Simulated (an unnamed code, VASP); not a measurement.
Ta2N: VASP beside the unnamed code

INCAR

```
ALGO     = Normal         # electronic algorithm
DIPOL    = 0.5 0.5 0.395
EDIFF    = 1E-6           # SCF threshold, eV
ENCUT    = 520            # plane-wave cutoff, eV
GGA      = PE             # functional
GGA_COMPAT= F            
IDIPOL   = 3            
ISIF     = 2              # what is computed and relaxed
ISMEAR   = 0              # smearing method
IVDW     = 12             # dispersion correction
LASPH    = T              # aspherical terms in the spheres
LCHARG   = F              # write CHGCAR
LDIPOL   = T            
LREAL    = F              # projectors in reciprocal space
LWAVE    = F              # write WAVECAR
NBANDS   = 36             # bands
NELM     = 120            # most SCF steps
NELMDL   = -8           
PREC     = Accurate       # precision mode
SIGMA    = 0.1            # smearing width, eV
```

File KPOINTS:

```
k-points
0
Gamma
  12 12 1
```

POSCAR

```
Ta2N
1.0
    3.0708588097      0.0000000000      0.0000000000
   -1.5354294049      2.6594417407      0.0000000000
    0.0000000000      0.0000000000     22.2140388663
Ta N
4 2
Direct
    0.3333333333      0.6666666667      0.3086795460
    0.6666666667      0.3333333333      0.2025745983
    0.1666666667      1.3333333333      0.5880983168
    0.5000000000      1.0000000000      0.4819933690
    0.0000000000      0.0000000000      0.2556270722
   -0.1666666667      0.6666666667      0.5350458429
```

Input for the unnamed code:

```yaml
crystal:
  lattice:
    - [3.0708588097, 0.0, 0.0]
    - [-1.5354294049, 2.6594417407, 0.0]
    - [0.0, 0.0, 22.2140388663]
  atoms:
    - { symbol: Ta, position: [0.3333333333, 0.6666666667, 0.308679546] }
    - { symbol: Ta, position: [0.6666666667, 0.3333333333, 0.2025745983] }
    - { symbol: "N", position: [0.0, 0.0, 0.2556270722] }
    - { symbol: Ta, position: [0.1666666667, 1.3333333333, 0.5880983168] }
    - { symbol: Ta, position: [0.5, 1.0, 0.481993369] }
    - { symbol: "N", position: [-0.1666666667, 0.6666666667, 0.5350458429] }
basis:
  ecutwfc: 420
kpoints:
  mp_grid: { grid: [12, 12, 1] }
hamiltonian:
  xc: pbe
  pseudopotentials: { kind: paw, paw: { folder: soft_1 } }
  dispersion: d3bj
scf:
  occupations: { method: gaussian, width: 0.1 }
output:
  forces: true
  eigenvalues: true
efield:
  axis: 3
  dipole_correction: true
  ramp_width: 0.04
```

Alike in both runs: task single point; functional PBE; dispersion D3(BJ); k mesh 12 × 12 × 1; occupations gaussian, width 0.1 eV; no spin polarisation.

|  | VASP | unnamed code |
| --- | --- | --- |
| version | VASP 6.6.1 | unnamed code |
| potentials or method | VASP PAW PBE potentials, release 64 (Ta_pv, N) | scalar-relativistic, plane waves, PAW |
| plane-wave cutoff (eV) | 520 | 420 |
| valence electrons in the cell | 54 | 62 |

```tsv
	VASP	unnamed code	unnamed code less VASP
gap on the k mesh at the Fermi level (eV)	none	none	-
rms of the force components (eV/Å)	0.437	0.420	-0.0164
```

A gap of «none» marks a metal or a gap that the smearing closes. VASP's potentials hold 54 valence electrons a cell and the unnamed code's 62, so a difference there can come from the potentials and not from the codes.

Spin-orbit coupling is off throughout.

Time and hardware:

|  | VASP | unnamed code |
| --- | --- | --- |
| wall time | not given | 25 s |
| run on | 1 core | 1 thread |
| processor | Intel Xeon 8259CL | Arm Neoverse V2 |
| launch command | `mpirun -np 1 vasp_std > vasp.out` | `dft run input.yaml --threads 1 --pin off --max-ram 3072MiB --backend cpu --events-out ev --progress --plain --runs-dir out` |

Each time is that of a single run on a host shared with other jobs, which can slow it. A time includes anything else that the run computed. The unnamed code was a development build.
